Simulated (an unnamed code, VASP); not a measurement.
# LaZn in VASP and in the unnamed code

File INCAR:

```
  PREC = Accurate
  ENCUT = 520
  EDIFF = 1E-6
  ISMEAR = -1
  SIGMA = 0.05
  LREAL = F
  LASPH = T
  NELM = 80
  ALGO = Normal
  ISIF = 2
  LWAVE = F
  LCHARG = F
  NBANDS = 18
```

The input KPOINTS:

```
Automatic mesh
0
Gamma
  9 9 9
```

Contents of POSCAR:

```
LaZn
1.0
    3.7500000000      0.0000000000      0.0000000000
    0.0000000000      3.7500000000      0.0000000000
    0.0000000000      0.0000000000      3.6750000000
La Zn
1 1
Direct
    0.5000000000      0.5000000000      0.5000000000
    0.0000000000      0.0000000000      0.0000000000
```

Input for the unnamed code:

```yaml
crystal:
  lattice:
    - [3.75, 0.0, 0.0]
    - [0.0, 3.75, 0.0]
    - [0.0, 0.0, 3.675]
  atoms:
    - { symbol: La, position: [0.5, 0.5, 0.5] }
    - { symbol: Zn, position: [0.0, 0.0, 0.0] }
kpoints:
  mp_grid: { grid: [9, 9, 9] }
  band_path:
    path:
      - [0.0, 0.0, 0.0]
      - [0.0, 0.5, 0.0]
      - [0.5, 0.5, 0.0]
      - [0.0, 0.0, 0.0]
      - [0.0, 0.0, 0.5]
      - [0.0, 0.5, 0.5]
      - [0.5, 0.5, 0.5]
      - [0.0, 0.0, 0.5]
      - [0.0, 0.5, 0.0]
    npoints: 5
scf:
  occupations: { method: fermi_dirac, width: 0.05 }
hamiltonian:
  xc: lda
  pseudopotentials: { kind: all_electron, lapw: { basis_error: 0.001 } }
output:
  forces: true
  stress: true
  eigenvalues: true
```

Change from the starting cell: zz strain of -2 %.

Alike in both runs: task single point; functional LDA; k mesh 9 × 9 × 9; occupations fermi-dirac, width 0.05 eV; no spin polarisation.

|  | VASP | unnamed code |
| --- | --- | --- |
| version | VASP 6.6.1 | unnamed code |
| potentials or method | VASP PAW LDA potentials, release 64 (La, Zn), cutoff 520 eV | all-electron LAPW, scalar-relativistic |

```csv
,VASP,unnamed code,unnamed code less VASP
pressure (GPa),-3.2,-3.2,-0.02
"traceless stress, the component that is largest in VASP (GPa)",0.36,0.36,-0.001
```

LDA's correlation is that of Perdew and Zunger in VASP and of Perdew and Wang (1992) in the unnamed code. The unnamed code ran all-electron here, and VASP with PAW potentials.

Neither program's run includes spin-orbit coupling.

Time and hardware:

|  | VASP | unnamed code |
| --- | --- | --- |
| wall time | not given | 21 s |
| run on | 1 core | 1 thread |
| processor | Intel Xeon Platinum 8488C (Sapphire Rapids) | Arm Neoverse V1 |
| launch command | `mpirun -np 1 vasp_std > vasp.out` | `dft run input.yaml --threads 1 --pin off --max-ram 3072MiB --backend cpu --events-out ev --progress --plain --runs-dir out` |

Each time is that of a single run on a shared host, so it is rough. A run may also have computed things that aren't shown. The unnamed code was a development build. These times show the scale of the cost.
